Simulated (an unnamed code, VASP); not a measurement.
**One calculation of Pt, two programs**

INCAR

```
PREC = Accurate
ENCUT = 520
EDIFF = 1E-6
ISMEAR = 0
SIGMA = 0.15
LREAL = F
LASPH = T
NELM = 60
ALGO = Normal
ISIF = 2
LWAVE = F
LCHARG = F
GGA = PS
NBANDS = 17
```

File KPOINTS:

```
Automatic mesh
0
Gamma
  18 18 10
```

Contents of POSCAR:

```
Pt
1.0
    2.7888000000      0.0000000000      0.0000000000
   -1.3944000000      2.4151716461      0.0000000000
    0.0000000000      0.0000000000      4.5500000000
Pt
2
Direct
    0.6666666667      0.3333333333      0.7500000000
    0.3333333333      0.6666666667      0.2500000000
```

Input for the unnamed code:

```yaml
crystal:
  lattice:
    - [2.7888, 0.0, 0.0]
    - [-1.3944, 2.4151716461, 0.0]
    - [0.0, 0.0, 4.55]
  atoms:
    - { symbol: Pt, position: [0.6666666667, 0.3333333333, 0.75] }
    - { symbol: Pt, position: [0.3333333333, 0.6666666667, 0.25] }
basis:
  ecutwfc: 420
kpoints:
  mp_grid: { grid: [18, 18, 10] }
hamiltonian:
  xc: pbesol
scf:
  occupations: { method: gaussian, width: 0.15 }
output:
  forces: true
  stress: true
  eigenvalues: true
```

Alike in both runs: task single point; functional PBEsol; k mesh 18 × 18 × 10; occupations gaussian, width 0.15 eV; no spin polarisation.

```csv
,VASP,unnamed code
version,VASP 6.6.1,unnamed code
potentials or method,"VASP PAW PBE potentials, release 64 (Pt)","scalar-relativistic, plane waves, PAW"
plane-wave cutoff (eV),520,420
valence electrons in the cell,20,36
```

VASP gave:

| Property | Result |
| --- | --- |
| gap on the k mesh at the Fermi level (eV) | none |
| pressure (GPa) | -3.8 |
| traceless stress, the component that is largest in VASP (GPa) | 5.69 |

Task: Which values does the unnamed code return?

Result: gap on the k mesh at the Fermi level (eV): none; pressure (GPa): -3.4; traceless stress, the component that is largest in VASP (GPa): 5.77.

VASP's potentials were made for PBE, not for PBEsol. A gap of «none» marks a metal or a gap that the smearing closes. VASP's potentials hold 20 valence electrons a cell and the unnamed code's 36, so a difference there can come from the potentials and not from the codes.

Spin-orbit coupling is off throughout.

Time and hardware:

|  | unnamed code | VASP |
| --- | --- | --- |
| wall time | 11 s | not given |
| run on | 1 thread | 1 core |
| processor | Arm Neoverse N1 | Intel Xeon 6975P-C (Granite Rapids) |
| launch command | `dft run input.yaml --threads 1 --pin off --max-ram 2048MiB --backend cpu --events-out ev --progress --plain --runs-dir out` | `mpirun -np 1 vasp_std > vasp.out` |

Each run was timed once on a host shared with other jobs, which can slow it. A time includes anything else that the run computed. The unnamed code was a development build.
